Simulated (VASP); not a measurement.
# NbTe (P-6m2) in VASP: notebook

The runs below take NbTe through vibrations by perturbation theory, elastic constants, single point, with PBEsol, PBE.

Program: VASP 6.6.1. These are calculated values, not measurements. Logs are shortened: lines on timing, memory, paths and dates and some standing lists are left out, and cuts for length are marked.

## (1) The cell of the first run

The structure is hexagonal, space group P-6m2 (No. 187). Conventional cell: a = 3.703 Å, b = 3.703 Å, c = 3.694 Å, α = 90.00°, β = 90.00°, γ = 120.00°. Te (site symmetry -6m2) has 6 Nb at 2.83 Å and 8 Te at 3.69 to 3.70 Å within 3.8 Å. Nb (site symmetry -6m2) has 6 Te at 2.83 Å and 8 Nb at 3.69 to 3.70 Å within 3.8 Å.

## (2) Vibrations by perturbation theory, PBEsol

File INCAR:

```
SYSTEM = NbTe
PREC = Accurate
ENCUT = 520
EDIFF = 1E-8
ISMEAR = -1
SIGMA = 0.05
LREAL = .False.
LASPH = .True.
NELM = 80
ALGO = Normal
ISIF = 2
LWAVE = .False.
LCHARG = .False.
GGA = PS
NBANDS = 16
IBRION = 8
NSW = 1
```

File KPOINTS:

```
Automatic mesh
0
Gamma
  6 6 5
  0 0 0
```

File POSCAR:

```
NbTe
1.0
    3.7029743866      0.0000000000      0.0000000000
   -1.8514871933      3.2068698884      0.0000000000
    0.0000000000      0.0000000000      3.6942110000
Te Nb
1 1
Direct
    0.6666666667      0.3333333333      0.0000000000
    0.0000000000      0.0000000000      0.5000000000
```

Potentials or basis: VASP PAW PBE potentials, release 64 (Te, Nb_sv).

On the command line:

```
cat potpaw_PBE.64/Te/POTCAR potpaw_PBE.64/Nb_sv/POTCAR > POTCAR
mpirun -np 1 vasp_std > vasp.out
```

OUTCAR:

```text
SYSTEM = NbTe
   PREC = Accurate
   ENCUT = 520
   EDIFF = 1E-8
   ISMEAR = -1
   LREAL = .False.
   LASPH = .True.
   NELM = 80
   ISIF = 2
   GGA = PS
   IBRION = 8
   NSW = 1

 ion  position               nearest neighbor table
   1  0.667  0.333  0.000-   2 2.83   2 2.83   2 2.83   2 2.83   2 2.83   2 2.83
   2  0.000  0.000  0.500-   1 2.83   1 2.83   1 2.83   1 2.83   1 2.83   1 2.83

  LATTYP: Found a hexagonal cell.
 ALAT       =     3.7029743866
 C/A-ratio  =     0.9976334196

  Lattice vectors:

 A1 = (   3.7029743866,   0.0000000000,   0.0000000000)
 A2 = (  -1.8514871933,   3.2068698884,   0.0000000000)
 A3 = (   0.0000000000,   0.0000000000,   3.6942110000)

Analysis of symmetry for initial positions (statically):
=====================================================================
 Subroutine PRICEL returns:
 Original cell was already a primitive cell.

 Routine SETGRP: Setting up the symmetry group for a
 hexagonal supercell.

 Subroutine GETGRP returns: Found 12 space group operations
 (whereof 12 operations were pure point group operations)
 out of a pool of 24 trial point group operations.

The static configuration has the point symmetry D_3h.

Analysis of symmetry for dynamics (positions and initial velocities):
=====================================================================
 Subroutine PRICEL returns:
 Original cell was already a primitive cell.

 Routine SETGRP: Setting up the symmetry group for a
 hexagonal supercell.

 Subroutine GETGRP returns: Found 12 space group operations
 (whereof 12 operations were pure point group operations)
 out of a pool of 24 trial point group operations.

The dynamic configuration has the point symmetry D_3h.

 Subroutine INISYM returns: Found 12 space group operations
 (whereof 12 operations are pure point group operations),
 and found     1 'primitive' translations

----------------------------------------------------------------------------------------

                                     Primitive cell

  volume of cell :      43.8686

  direct lattice vectors                    reciprocal lattice vectors
     3.702974387  0.000000000  0.000000000     0.270053178  0.155915275  0.000000000
    -1.851487193  3.206869888  0.000000000     0.000000000  0.311830550  0.000000000
     0.000000000  0.000000000  3.694211000     0.000000000  0.000000000  0.270693796

  length of vectors
     3.702974387  3.702974387  3.694211000     0.311830550  0.311830550  0.270693796

  position of ions in fractional coordinates (direct lattice)
     0.666666667  0.333333333  0.000000000
     0.000000000  0.000000000  0.500000000

  ion indices of the primitive-cell ions
   primitive index   ion index
                 1           1
                 2           2

----------------------------------------------------------------------------------------

 KPOINTS: Automatic mesh

Automatic generation of k-mesh.
 Grid dimensions read from file:
 generate k-points for:    6    6    5

 Generating k-lattice:

  Cartesian coordinates                     Fractional coordinates (reciprocal lattice)
     0.045008863  0.025985879  0.000000000     0.166666667  0.000000000  0.000000000
     0.000000000  0.051971758  0.000000000     0.000000000  0.166666667  0.000000000
     0.000000000  0.000000000  0.054138759     0.000000000  0.000000000  0.200000000

  Length of vectors
     0.051971758  0.051971758  0.054138759

  Shift w.r.t. Gamma in fractional coordinates (k-lattice)
     0.000000000  0.000000000  0.000000000

 Subroutine IBZKPT returns following result:
 ===========================================

 Found     21 irreducible k-points:

 Following reciprocal coordinates:
            Coordinates               Weight
  0.000000  0.000000  0.000000      1.000000
  0.166667  0.000000  0.000000      6.000000
  0.333333  0.000000  0.000000      6.000000
  0.500000  0.000000  0.000000      3.000000
  0.166667  0.166667  0.000000      6.000000
  0.333333  0.166667  0.000000     12.000000
[... 13 lines left out ...]
  0.333333  0.166667  0.400000     24.000000
  0.333333  0.333333  0.400000      4.000000
   k-points           NKPTS =     21   k-points in BZ     NKDIM =     21   number of bands    NBANDS=     16
   number of dos      NEDOS =    301   number of ions     NIONS =      2
   total plane-waves  NPLWV =  21952
   dimension x,y,z NGX =    28 NGY =   28 NGZ =   28
   dimension x,y,z NGXF=    56 NGYF=   56 NGZF=   56
   ions per type =               1   1
   NGX,Y,Z   is equivalent  to a cutoff of  12.57, 12.57, 12.60 a.u.
   NGXF,Y,Z  is equivalent  to a cutoff of  25.14, 25.14, 25.20 a.u.
 SYSTEM =  NbTe
   PREC   = accura    normal or accurate (medium, high low for compatibility)
   ISTART =      0    job   : 0-new  1-cont  2-samecut
   ICHARG =      2    charge: 1-file 2-atom 10-const
   ISPIN  =      1    spin polarized calculation?
   LNONCOLLINEAR =      F non collinear calculations
   LSORBIT =      F    spin-orbit coupling
   LASPH  =      T    aspherical Exc in radial PAW
   ENCUT  =  520.0 eV  38.22 Ry    6.18 a.u.   6.89  6.89  6.87*2*pi/ulx,y,z
   NELM   =     80;   NELMIN=  2; NELMDL= -5     # of ELM steps
   EDIFF  = 0.1E-07   stopping-criterion for ELM
   LREAL  =      F    real-space projection
   EDIFFG = 0.1E-06   stopping-criterion for IOM
   NSW    =      1    number of steps for IOM
   IBRION =      8    ionic relax: 0-MD 1-quasi-New 2-CG
   NFREE  =      0    steps in history (QN), initial steepest desc. (CG)
   ISIF   =      2    stress and relaxation
   ISYM   =      2    0-nonsym 1-usesym 2-fastsym
   POTIM  = 0.5000    time-step for ionic-motion
   TEBEG  =    0.0;   TEEND  =   0.0 temperature during run
   PSTRESS=    0.0 pullay stress
   NELECT =      19.0000    total number of electrons
   NUPDOWN=      -1.0000    fix difference up-down
   EMIN   =  10.00;   EMAX   =-10.00  energy-range for DOS
   EFERMI =   0.00;   METHOD = LEGACY
   ISMEAR =    -1;   SIGMA  =   0.05  broadening in eV -4-tet -1-fermi 0-gaus
   EFERMI_NEDOS =   21; number of points for ismear=-14 and -15
   IALGO  =     38    algorithm
   IMIX   =      4    mixing-type and parameters
     AMIX     =   0.40;   BMIX     =  1.00
     AMIX_MAG =   1.60;   BMIX_MAG =  1.00
  volume/ion in A,a.u.               =      21.93       148.02
  Fermi-wavevector in a.u.,A,eV,Ry     =   1.238630  2.340671 20.874103  1.534203
  Thomas-Fermi vector in A             =   2.373147
   LORBIT       =      0    0 simple, 1 ext, 2 COOP (PROOUT), +10 PAW based schemes
   GGA     = PS    functional components
   LHFCALC =     F    Hartree Fock is set to
   AEXX    =    0.0000 exact exchange contribution
   IVDW    =     0    specifies the selected vdW correction
   LEPSILON=     F    determine dielectric tensor
   LRPA    =     F    only Hartree local field effects (RPA)
 non-spin polarized calculation
  energy-cutoff  :      520.00
  volume of cell :       43.87
 maximum number of plane-waves:      1194
 NGX is ok and might be reduce to    28
   NGX = 13   NGY = 13   NGZ = 13

--------------------------------------- Ionic step        1  -------------------------------------------

 number of electron      18.9999998 magnetization

 Free energy of the ion-electron system (eV)
  ---------------------------------------------------
  ext. energy  EPLUGINS =         0.00000000
  ---------------------------------------------------
  free energy    TOTEN  =       -14.86059601 eV

  energy without entropy =      -14.84569714  energy(sigma->0) =      -14.85314657

 E-fermi :  10.9871     XC(G=0): -11.3912

 val. band max:       10.9854834857   @ k =   0.1667   0.1667   0.4000
 cond. band min:      11.0400877911   @ k =   0.0000   0.0000   0.0000
 fundamental gap:      0.0546043054
 Fermi energy:        10.9871108543

 k-point     1 :       0.0000    0.0000    0.0000
  band No.  band energies     occupation
      1     -44.5850      2.00000
      2     -20.8035      2.00000
      3     -20.6105      2.00000
      4     -20.6105      2.00000
      5      -3.3705      2.00000
      6       7.7445      2.00000
[... 378 lines left out ...]
      5      -1.2292      2.00000
      6       4.7001      2.00000
[... 8 lines left out ...]
     15      15.4118      0.00000
     16      19.7158      0.00000

------------------------ aborting loop because EDIFF is reached ----------------------------------------

  FORCE on cell =-STRESS in cart. coord.  units (eV):
  Direction    XX          YY          ZZ          XY          YZ          ZX
  --------------------------------------------------------------------------------------
  -------------------------------------------------------------------------------------
  Total       -1.4031873     -1.4031873     -1.4881014      0.0000000      0.0000000     -0.0000000
  in kB      -51.2474770    -51.2474770    -54.3487239      0.0000000      0.0000000     -0.0000000
  external PRESSURE =     -52.2812260 kB  Pullay stress =       0.0000000 kB

 VOLUME and BASIS-vectors are now :
 -----------------------------------------------------------------------------
  energy-cutoff  :      520.00
  volume of cell :       43.87
      direct lattice vectors                 reciprocal lattice vectors
     3.702974387  0.000000000  0.000000000     0.270053178  0.155915275  0.000000000
    -1.851487193  3.206869888  0.000000000     0.000000000  0.311830550  0.000000000
     0.000000000  0.000000000  3.694211000     0.000000000  0.000000000  0.270693796

 POSITION                                       TOTAL-FORCE (eV/Angst)
 -----------------------------------------------------------------------------------
      1.85149      1.06896      0.00000        -0.000000      0.000000      0.000000
      0.00000      0.00000      1.84711         0.000000      0.000000      0.000000
 -----------------------------------------------------------------------------------
    total drift:                               -0.000000      0.000000      0.000000

  FREE ENERGIE OF THE ION-ELECTRON SYSTEM (eV)
  ---------------------------------------------------
  free  energy   TOTEN  =       -14.8605960080 eV

  energy  without entropy=      -14.8456971352  energy(sigma->0) =      -14.85314657

[... ionic steps 2 to 3 ...]

--------------------------------------- Ionic step        4  -------------------------------------------

------------------------ aborting loop because EDIFF is reached ----------------------------------------
[... 11 lines left out ...]
[... ionic steps 8 to 8 ...]

--------------------------------------- Ionic step        9  -------------------------------------------

 Free energy of the ion-electron system (eV)
  ---------------------------------------------------
  ---------------------------------------------------
  free energy    TOTEN  =        -0.50830353 eV

  energy without entropy =       -0.50830353

------------------------ aborting loop because EDIFF is reached ----------------------------------------

 INTERNAL STRAIN TENSOR  FOR ION    2  DIRECTION 3   (eV/Angst):
 -----------------------------------------------------------------------------
    -0.00623 -0.00000  0.00000
    -0.00000 -0.00623  0.00000
     0.00000 -0.00000  0.01280

 INTERNAL STRAIN TENSOR FOR ION    2 for displacements in x,y,z  (eV/Angst):
          X           Y           Z          XY          YZ          ZX
  --------------------------------------------------------------------------------
  x    -0.00000     0.00000     0.00000     6.69213     0.00000     0.00000
  y     6.69213    -6.69213     0.00000     0.00000     0.00000     0.00000
  z     0.00000     0.00000     0.00000     0.00000     0.00000     0.00000

 SECOND DERIVATIVES (NOT SYMMETRIZED)
 ------------------------------------
               1X          1Y          1Z          2X          2Y          2Z
  1X    -9.086784   -0.000000    0.000000    9.086784    0.000000    0.000000
  1Y     0.000000   -9.086784    0.000000   -0.000000    9.086784    0.000000
  1Z     0.000000   -0.000000   -9.518849    0.000000    0.000000    9.518849
  2X     9.089873    0.000000    0.000000   -9.089873   -0.000000    0.000000
  2Y     0.000000    9.089873    0.000000    0.000000   -9.089873    0.000000
  2Z     0.000000    0.000000    9.544406    0.000000    0.000000   -9.544406

 Eigenvectors and eigenvalues of the dynamical matrix
 ----------------------------------------------------

   1 f  =    6.583210 THz    41.363530 2PiTHz  219.592256 cm-1    27.225958 meV
             X         Y         Z           dx          dy          dz
      1.851487  1.068957  0.000000     0.000000    0.000000   -0.648605
      0.000000  0.000000  1.847106     0.000000    0.000000    0.761126
[... 21 lines left out ...]
   6 f/i=    0.004357 THz     0.027376 2PiTHz    0.145335 cm-1     0.018019 meV
             X         Y         Z           dx          dy          dz
      1.851487  1.068957  0.000000     0.000000    0.000000    0.761126
      0.000000  0.000000  1.847106     0.000000    0.000000    0.648605

--------------------------------------------------------------------------------------------------------

 ELASTIC MODULI CONTR FROM IONIC RELAXATION (kBar)
 Direction    XX          YY          ZZ          XY          YZ          ZX
 --------------------------------------------------------------------------------
 XX        -154.4827    154.4827      0.0000     -0.0000      0.0000      0.0000
 YY         154.4827   -154.4827      0.0000      0.0000      0.0000      0.0000
 ZZ           0.0000      0.0000      0.0000      0.0000      0.0000      0.0000
 XY          -0.0000      0.0000      0.0000   -154.4827      0.0000      0.0000
 YZ           0.0000      0.0000      0.0000      0.0000      0.0000      0.0000
 ZX           0.0000      0.0000      0.0000      0.0000      0.0000      0.0000
 --------------------------------------------------------------------------------
```

Wall time 2.9 min (1 thread of Intel Xeon Platinum 8488C (Sapphire Rapids), shared host); peak memory 0.27 GiB.

What came out:

```
Highest phonon frequency at Γ, LO-TO splitting left out : 220 cm⁻¹
```

Phonon frequencies in cm⁻¹ (negative: imaginary):
| q point | frequencies |
| --- | --- |
| (0.000, 0.000, 0.000) | 0 0 0 214 214 220 |

Caveat: the cell stands under pressure or tension, which shifts response properties; the PAW data sets were made with another functional, which shifts forces and pressure a little; spin-orbit coupling is left out, which moves the levels of the heavy elements.

## (3) Elastic constants, PBEsol

File INCAR:

```
PREC = Accurate
ENCUT = 600
EDIFF = 1E-8
ISMEAR = -1
SIGMA = 0.05
LREAL = F
LASPH = T
NELM = 100
ALGO = Normal
ISIF = 3
LWAVE = F
LCHARG = F
GGA = PS
NBANDS = 16
IBRION = 6
NFREE = 2
POTIM = 0.015
NSW = 1
```

File KPOINTS:

```
regular mesh
0
Gamma
  6 6 5
```

POSCAR is that of step 2.

Potentials or basis: VASP PAW PBE potentials, release 64 (Te, Nb_sv).

On the command line:

```
cat potpaw_PBE.64/Te/POTCAR potpaw_PBE.64/Nb_sv/POTCAR > POTCAR
mpirun -np 1 vasp_std > vasp.out
```

Run time: 5.9 min. Hardware: 1 thread of Intel Xeon Platinum 8488C (Sapphire Rapids), shared host; peak memory 0.26 GiB.

The run converged. Its results:

```
Voigt bulk modulus                                      : 111 GPa
Highest phonon frequency at Γ, LO-TO splitting left out : 219 cm⁻¹
```

Phonon frequencies in cm⁻¹ (negative: imaginary):
```tsv
q point	frequencies
(0.000, 0.000, 0.000)	0 0 0 214 214 219
```

Elastic tensor in Voigt notation (GPa, in the Cartesian axes of the cell as first typed):
```
155  60  87   0   0   0
 60 155  87   0   0   0
 87  87 224   0   0   0
  0   0   0  82   0   0
  0   0   0   0  82   0
  0   0   0   0   0  47
```

Clamped-ion elastic tensor (GPa):
```
169  46  87   0   0   0
 46 169  87   0   0   0
 87  87 224   0   0   0
  0   0   0  82   0   0
  0   0   0   0  82   0
  0   0   0   0   0  61
```

On the elastic constants: the cell is under a tension of 5.2 GPa (a pressure of −5.2 GPa), the mean of the first three numbers on OUTCAR's first "in kB" line. That line isn't among those quoted here. VASP's IBRION = 6 tables leave the pressure out of the nine constants of the upper-left block (C11, C12, …, C33). This is a convention, and it matters only for a stressed cell: the moduli and the test of stability need the slopes of stress against strain, which include it. So 5.2 GPa was taken from those nine, and the others, such as C44, are unchanged. That makes C11 155 GPa in place of 160, and the Voigt bulk modulus 111 GPa in place of 116.

Caveat: the cell is under stress, which shifts elastic constants; the PAW data sets were made with another functional, which shifts forces and pressure a little; spin-orbit coupling is left out, which moves the levels of the heavy elements.

## (4) Single point, PBEsol

POSCAR is that of step 3.

File INCAR.step1:

```
SYSTEM = NbTe
PREC     = Accurate       ! precision mode
ENCUT    = 520            ! plane-wave cutoff, eV
EDIFF    = 1E-6           ! SCF threshold, eV
ISMEAR   = -1             ! smearing method
SIGMA    = 0.05           ! smearing width, eV
LREAL    = .FALSE.        ! projectors in reciprocal space
LASPH    = .TRUE.         ! aspherical terms in the spheres
NELM     = 100            ! most SCF steps
ALGO     = Normal         ! electronic algorithm
ISIF     = 2              ! what is computed and relaxed
LWAVE    = .FALSE.        ! write WAVECAR
LCHARG   = .TRUE.         ! write CHGCAR
LMAXMIX  = 4              ! l up to which the mixer works
GGA      = PS             ! functional
NBANDS   = 16             ! bands
```

File KPOINTS.step1:

```
Automatic mesh
0
G
  8 8 6
  0 0 0
```

File INCAR.step2:

```
SYSTEM = NbTe
PREC     = Accurate       ! precision mode
ENCUT    = 520            ! plane-wave cutoff, eV
EDIFF    = 1E-6           ! SCF threshold, eV
ISMEAR   = -5             ! smearing method
SIGMA    = 0.05           ! smearing width, eV
LREAL    = .FALSE.        ! projectors in reciprocal space
LASPH    = .TRUE.         ! aspherical terms in the spheres
NELM     = 100            ! most SCF steps
ALGO     = Normal         ! electronic algorithm
ISIF     = 2              ! what is computed and relaxed
LWAVE    = .FALSE.        ! write WAVECAR
LCHARG   = .FALSE.        ! write CHGCAR
LMAXMIX  = 4              ! l up to which the mixer works
GGA      = PS             ! functional
LORBIT   = 11             ! projections on sites
NEDOS    = 2001           ! points of the DOS
ICHARG   = 11             ! starting density
```

File KPOINTS.step2:

```
Automatic mesh
0
G
  12 12 9
  0 0 0
```

On the command line:

```
cat potpaw_PBE.64/Te/POTCAR potpaw_PBE.64/Nb_sv/POTCAR > POTCAR
cp INCAR.step1 INCAR
cp KPOINTS.step1 KPOINTS
mpirun -np 1 vasp_std > vasp.out
cp INCAR.step2 INCAR
cp KPOINTS.step2 KPOINTS
mpirun -np 1 vasp_std > vasp.out
```

Wall time 30 s (1 thread of AMD EPYC 9R45 (Zen 5), shared host); peak memory 0.17 GiB.

The run converged. Its results:

```
Valence electrons inside the program's atomic spheres : Te 3.49; Nb 10.65
```

Levels at points of the mesh, in eV from the Fermi level:
| k point | band 6 | band 7 | band 8 | band 9 | band 10 | band 11 | band 12 | band 13 |
| --- | --- | --- | --- | --- | --- | --- | --- | --- |
| (0.00, 0.00, 0.00) | -3.11 | -3.11 | -2.98 | -2.30 | 0.17 | 0.17 | 2.48 | 2.49 |
| (0.50, 0.00, 0.00) | -7.17 | -3.79 | -2.62 | -2.56 | -0.16 | 1.27 | 1.53 | 3.06 |

Caveat: the PAW data sets were made with another functional, which shifts forces and pressure a little; spin-orbit coupling is left out, which moves the levels of the heavy elements; tetrahedron occupations give inexact forces and stress in metals.

[end of part 1 of 2]
